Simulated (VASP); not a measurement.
# P (R-3m) in VASP: further runs

The runs below take P through elastic constants, vibrations by perturbation theory, with LDA, PBEsol.

Program: VASP 6.6.1. These are calculated values, not measurements. Logs are shortened: lines on timing, memory, paths and dates and some standing lists are left out, and cuts for length are marked.

## (1) The cell of the first run

The structure is trigonal, space group R-3m (No. 166). Conventional cell: a = 3.451 Å, b = 3.451 Å, c = 9.389 Å, α = 90.00°, β = 90.00°, γ = 120.00°. Within 3.0 Å of P (site symmetry 3m) lie 6 P at 2.29 to 2.82 Å.

## (2) Elastic constants, LDA

The input, INCAR:

```
SYSTEM = P
ALGO = Normal
EDIFF = 1E-8
ENCUT = 600
GGA = CA
IBRION = 6
ISIF = 3
ISMEAR = 1
LASPH = .TRUE.
LCHARG = .TRUE.
LREAL = .FALSE.
LWAVE = .FALSE.
NBANDS = 12
NELM = 100
NFREE = 2
NSW = 1
POTIM = 0.015
PREC = Accurate
SIGMA = 0.05
```

The input, KPOINTS:

```
k-points
0
G
  8 8 8
  0 0 0
```

The input, POSCAR:

```
P
1.0
    3.7102201400      0.0000000000      0.0000000000
    2.1048558892      3.0553748007      0.0000000000
    2.1048558892      1.1059397351      2.8481945993
P
2
Direct
    0.7729197500      0.7729197500      0.7729197500
    0.2270802500      0.2270802500      0.2270802500
```

Potentials or basis: VASP PAW LDA potentials, release 64 (P).

Command:

```console
$ cat potpaw_LDA.64/P/POTCAR > POTCAR
$ mpirun -np 1 vasp_std > vasp.out
```

OUTCAR:

```text
SYSTEM = P
   EDIFF = 1E-8
   ENCUT = 600
   GGA = CA
   IBRION = 6
   ISIF = 3
   ISMEAR = 1
   LASPH = .TRUE.
   LREAL = .FALSE.
   NELM = 100
   NFREE = 2
   NSW = 1
   POTIM = 0.015
   PREC = Accurate

 ion  position               nearest neighbor table
   1  0.773  0.773  0.773-   2 2.29   2 2.29   2 2.29   2 2.82   2 2.82   2 2.82
   2  0.227  0.227  0.227-   1 2.29   1 2.29   1 2.29   1 2.82   1 2.82   1 2.82

  LATTYP: Found a trigonal (rhomboedric) cell.
 ALAT       =     3.7102201400
 COS(alpha) =     0.5673129383

  Lattice vectors:

 A1 = (   3.7102201400,   0.0000000000,   0.0000000000)
 A2 = (   2.1048558892,   3.0553748007,   0.0000000000)
 A3 = (   2.1048558892,   1.1059397351,   2.8481945993)

Analysis of symmetry for initial positions (statically):
=====================================================================
 Subroutine PRICEL returns:
 Original cell was already a primitive cell.

 Routine SETGRP: Setting up the symmetry group for a
 trigonal (rhombohedral) supercell.

 Subroutine GETGRP returns: Found 12 space group operations
 (whereof 12 operations were pure point group operations)
 out of a pool of 12 trial point group operations.

The static configuration has the point symmetry D_3d.

Analysis of symmetry for dynamics (positions and initial velocities):
=====================================================================
 Subroutine PRICEL returns:
 Original cell was already a primitive cell.

 Routine SETGRP: Setting up the symmetry group for a
 trigonal (rhombohedral) supercell.

 Subroutine GETGRP returns: Found 12 space group operations
 (whereof 12 operations were pure point group operations)
 out of a pool of 12 trial point group operations.

The dynamic configuration has the point symmetry D_3d.

[... 694 lines left out ...]
      1      -6.1366      2.00000
      2       0.3401      2.00000
      3       3.5191      2.00000
      4       5.7607      2.00000
      5       8.9349      1.46498
      6       9.4312     -0.00000
      7       9.6883     -0.00000
      8      12.5804      0.00000
      9      14.3597      0.00000
     10      15.3166      0.00000
     11      17.0074      0.00000
     12      20.5054      0.00000

 [... further k-points ...]
[... 5 lines left out ...]
  --------------------------------------------------------------------------------------
  -------------------------------------------------------------------------------------
  Total       -0.7649721     -0.6419183     -0.6431383     -0.0612520      0.0015710     -0.0419237
  in kB      -37.9596654    -31.8534525    -31.9139937     -3.0394633      0.0779577     -2.0803484
  external PRESSURE =     -33.9090372 kB  Pullay stress =       0.0000000 kB
[... 17 lines left out ...]
  FREE ENERGIE OF THE ION-ELECTRON SYSTEM (eV)
  ---------------------------------------------------
  free  energy   TOTEN  =       -12.1035556027 eV

  energy  without entropy=      -12.1032416095  energy(sigma->0) =      -12.10345094

 INTERNAL STRAIN TENSORS FROM STRAINED CELLS
 ============================================

 INTERNAL STRAIN TENSOR FOR ION    1 for displacements in x,y,z  (eV/Angst):
          X           Y           Z          XY          YZ          ZX
  --------------------------------------------------------------------------------
  x     6.73444     3.69192     5.07326    -1.76436    -0.86819    -1.10082
  y    -0.97647     6.08331     2.66561     1.99632     0.21290    -1.22344
  z    -0.66834     1.83401     4.22149    -1.74971     1.45453     2.86794

 INTERNAL STRAIN TENSORS FROM DISPLACED ATOMS
 ============================================

 INTERNAL STRAIN TENSOR FOR ION    1 for displacements in x,y,z  (eV/Angst):
          X           Y           Z          XY          YZ          ZX
  --------------------------------------------------------------------------------
  x     6.33031     4.57986     6.08062    -1.63252    -1.93250    -1.11737
  y     0.03229     5.70017     3.19490     1.41135     1.54524    -1.93250
  z     0.02210     2.68471     3.40348    -1.93250     1.53009     2.91211

 INTERNAL STRAIN TENSOR FOR ION    2 for displacements in x,y,z  (eV/Angst):
          X           Y           Z          XY          YZ          ZX
  --------------------------------------------------------------------------------
  x    -6.33031    -4.57986    -6.08062     1.63252     1.93250     1.11737
  y    -0.03229    -5.70017    -3.19490    -1.41135    -1.54524     1.93250
  z    -0.02210    -2.68471    -3.40348     1.93250    -1.53009    -2.91211

 Eigenvectors and eigenvalues of the dynamical matrix
 ----------------------------------------------------

   1 f  =    9.707312 THz    60.992841 2PiTHz  323.801080 cm-1    40.146199 meV
             X         Y         Z           dx          dy          dz
      6.121472  3.216362  2.201426    -0.596465   -0.313397   -0.214503
      1.798460  0.944952  0.646769     0.596465    0.313397    0.214503
[... 16 lines left out ...]
   5 f  =    0.000000 THz     0.000000 2PiTHz    0.000001 cm-1     0.000000 meV
             X         Y         Z           dx          dy          dz
      6.121472  3.216362  2.201426     0.577153   -0.350511    0.209848
      1.798460  0.944952  0.646769     0.577153   -0.350511    0.209848

   6 f/i=    0.000000 THz     0.000001 2PiTHz    0.000003 cm-1     0.000000 meV
             X         Y         Z           dx          dy          dz
      6.121472  3.216362  2.201426    -0.013764    0.346329    0.616333
      1.798460  0.944952  0.646769    -0.013764    0.346329    0.616333

--------------------------------------------------------------------------------------------------------

 ELASTIC MODULI CONTR FROM IONIC RELAXATION (kBar)
 Direction    XX          YY          ZZ          XY          YZ          ZX
 --------------------------------------------------------------------------------
 XX        -353.6423   -225.8867   -317.8120     91.6033    118.3705     62.6975
 YY        -225.8867   -520.1805   -459.8057     29.2688    -47.4801     72.2230
 ZZ        -317.8120   -459.8057   -490.7944    103.0578      9.6401     18.3474
 XY          91.6033     29.2688    103.0578    -81.7416    -22.9240     68.3780
 YZ         118.3705    -47.4801      9.6401    -22.9240    -85.3038    -35.9554
 ZX          62.6975     72.2230     18.3474     68.3780    -35.9554   -134.8433
 --------------------------------------------------------------------------------

 TOTAL ELASTIC MODULI (kBar)
 Direction    XX          YY          ZZ          XY          YZ          ZX
 --------------------------------------------------------------------------------
 XX         988.3999    133.8207    328.1693    -97.7027   -250.2589    -66.8722
 YY         133.8207   1018.9936    272.9806     75.4981    229.6747     27.6959
 ZZ         328.1693    272.9806    819.6597     40.0555     27.0037     51.3943
 XY         -97.7027     75.4981     40.0555    368.8895     12.5161   -258.2347
 YZ        -250.2589    229.6747     27.0037     12.5161    544.8005     17.8773
 ZX         -66.8722     27.6959     51.3943   -258.2347     17.8773    569.4320
 --------------------------------------------------------------------------------
```

It took 15 min on 1 thread of Intel Xeon Platinum 8488C (Sapphire Rapids), shared host; peak memory 0.35 GiB.

What came out:

* Voigt bulk modulus: 45 GPa
* Highest phonon frequency at Γ: 324 cm⁻¹

Phonon frequencies in cm⁻¹ (negative: imaginary):
```csv
q point,frequencies
"(0.000, 0.000, 0.000)",0 0 0 293 293 324
```

Elastic tensor in Voigt notation (GPa, in the Cartesian axes of the cell as first typed):
```
 95  10  30 -25  -7 -10
 10  99  25  23   3   8
 30  25  79   3   5   4
-25  23   3  54   2   1
 -7   3   5   2  57 -26
-10   8   4   1 -26  37
```

Clamped-ion elastic tensor (GPa):
```
131  33  62 -37 -13 -19
 33 151  71  28  -4   5
 62  71 128   2   3  -6
-37  28   2  63   5   4
-13  -4   3   5  70 -33
-19   5  -6   4 -33  45
```

On the elastic constants: the pressures along x, y and z are −3.6, −2.8 and −2.6 GPa, with shear stresses of up to 0.58 GPa, from the first "in kB" line of OUTCAR. That line isn't among those quoted here. With IBRION = 6, VASP's tables follow a convention in which the nine constants of the upper-left block (C11, C12, …, C33) lack the cell's pressure, while stability, moduli and sound speeds follow from the slopes of stress against strain, which include it. So each of those nine had the mean of the pressures along its two axes added, and the others, such as C44, are unchanged. For a stress that isn't hydrostatic this is approximate, and the constants may still be off by about 0.96 GPa. That makes C11 95 GPa in place of 99, and the Voigt bulk modulus 45 GPa in place of 48. The table in the OUTCAR excerpt is as VASP printed it.

Caveat: the cell is under stress, which shifts elastic constants.

## (3) Vibrations by perturbation theory, PBEsol

The input, INCAR:

```
ALGO = Normal ; EDIFF = 1E-8
ENCUT = 520 ; GGA = PS
IBRION = 8 ; ISIF = 2
ISMEAR = -1 ; LASPH = True
LCHARG = True ; LREAL = False
LWAVE = False ; NELM = 100
NSW = 1 ; PREC = Accurate
SIGMA = 0.05
```

The input, KPOINTS:

```
k-points
0
Gamma
  8 8 8
```

The input, POSCAR:

```
P
1.0
    1.7257251780      0.9963478961      3.1296800121
   -1.7257251780      0.9963478961      3.1296800121
    0.0000000000     -1.9926957921      3.1296800121
P
2
Direct
    0.7729197500      0.7729197500      0.7729197500
    0.2270802500      0.2270802500      0.2270802500
```

Potentials or basis: VASP PAW PBE potentials, release 64 (P).

Command:

```console
$ cat potpaw_PBE.64/P/POTCAR > POTCAR
$ mpirun -np 1 vasp_std > vasp.out
```

OUTCAR:

```text
EDIFF = 1E-8
   ENCUT = 520
   GGA = PS
   IBRION = 8
   ISIF = 2
   ISMEAR = -1
   LASPH = True
   LREAL = False
   NELM = 100
   NSW = 1
   PREC = Accurate

 ion  position               nearest neighbor table
   1  0.773  0.773  0.773-   2 2.29   2 2.29   2 2.29   2 2.82   2 2.82   2 2.82
   2  0.227  0.227  0.227-   1 2.29   1 2.29   1 2.29   1 2.82   1 2.82   1 2.82

  LATTYP: Found a trigonal (rhomboedric) cell.
 ALAT       =     3.7102201415
 COS(alpha) =     0.5673129383

  Lattice vectors:

[... 552 lines left out ...]

   1 f  =   10.536411 THz    66.202220 2PiTHz  351.456824 cm-1    43.575073 meV
             X         Y         Z           dx          dy          dz
      0.000000  0.000000  7.256974     0.000000   -0.000000   -0.707107
      0.000000  0.000000  2.132066     0.000000    0.000000    0.707107
[... 11 lines left out ...]
   4 f  =    0.000000 THz     0.000001 2PiTHz    0.000007 cm-1     0.000001 meV
             X         Y         Z           dx          dy          dz
      0.000000  0.000000  7.256974     0.000000   -0.246039    0.662921
      0.000000  0.000000  2.132066     0.000000   -0.246039    0.662921

   5 f/i=    0.000000 THz     0.000000 2PiTHz    0.000001 cm-1     0.000000 meV
             X         Y         Z           dx          dy          dz
      0.000000  0.000000  7.256974    -0.000000    0.662921    0.246039
      0.000000  0.000000  2.132066    -0.000000    0.662921    0.246039

   6 f/i=    0.000000 THz     0.000000 2PiTHz    0.000002 cm-1     0.000000 meV
             X         Y         Z           dx          dy          dz
      0.000000  0.000000  7.256974     0.707107    0.000000    0.000000
      0.000000  0.000000  2.132066     0.707107    0.000000    0.000000

--------------------------------------------------------------------------------------------------------

 ELASTIC MODULI CONTR FROM IONIC RELAXATION (kBar)
 Direction    XX          YY          ZZ          XY          YZ          ZX
 --------------------------------------------------------------------------------
 XX        -403.5823   -400.6195   -305.1859      0.0000     17.8743     -0.0000
 YY        -400.6195   -403.5823   -305.1859     -0.0000    -17.8743      0.0000
 ZZ        -305.1859   -305.1859   -231.6295     -0.0000     -0.0000      0.0000
 XY           0.0000     -0.0000     -0.0000     -1.4814     -0.0000     16.7793
 YZ          17.8743    -17.8743     -0.0000     -0.0000   -215.6731      0.0000
 ZX          -0.0000      0.0000      0.0000     16.7793      0.0000   -190.0566
 --------------------------------------------------------------------------------
```

OSZICAR:

```text
N       E                     dE             d eps       ncg     rms          rms(c)
DAV:   1     0.244866712897E+02    0.24487E+02   -0.47538E+03  1170   0.963E+02
DAV:   2    -0.105546749178E+02   -0.35041E+02   -0.33858E+02  1799   0.131E+02
DAV:   3    -0.116055422729E+02   -0.10509E+01   -0.10445E+01  1487   0.248E+01
DAV:   4    -0.116129818282E+02   -0.74396E-02   -0.74320E-02  1708   0.216E+00
[... 38 lines left out ...]
RMM:   6    -0.431138363982E-01   -0.38001E-05   -0.34613E-08  1932   0.189E-03    0.638E-04
RMM:   7    -0.431121829885E-01    0.16534E-05   -0.19662E-08  2007   0.544E-04    0.179E-04
RMM:   8    -0.431120171439E-01    0.16584E-06   -0.10536E-09  2054   0.131E-04    0.801E-05
RMM:   9    -0.431120836372E-01   -0.66493E-07    0.12410E-08  2070   0.643E-05    0.860E-06
RMM:  10    -0.431120932693E-01   -0.96320E-08    0.14644E-08  2121   0.321E-05    0.250E-06
 Linear response finished
```

It took 88 s on 1 thread of Intel Xeon Platinum 8488C (Sapphire Rapids), shared host; peak memory 0.27 GiB.

Results:

- Highest phonon frequency at Γ: 351 cm⁻¹

Phonon frequencies in cm⁻¹ (negative: imaginary):
| q point | frequencies |
| --- | --- |
| (0.000, 0.000, 0.000) | 0 0 0 299 299 351 |

Caveat: the cell wasn't relaxed at this level first, which shifts response properties; the PAW data sets were made with another functional, which shifts forces and pressure a little.
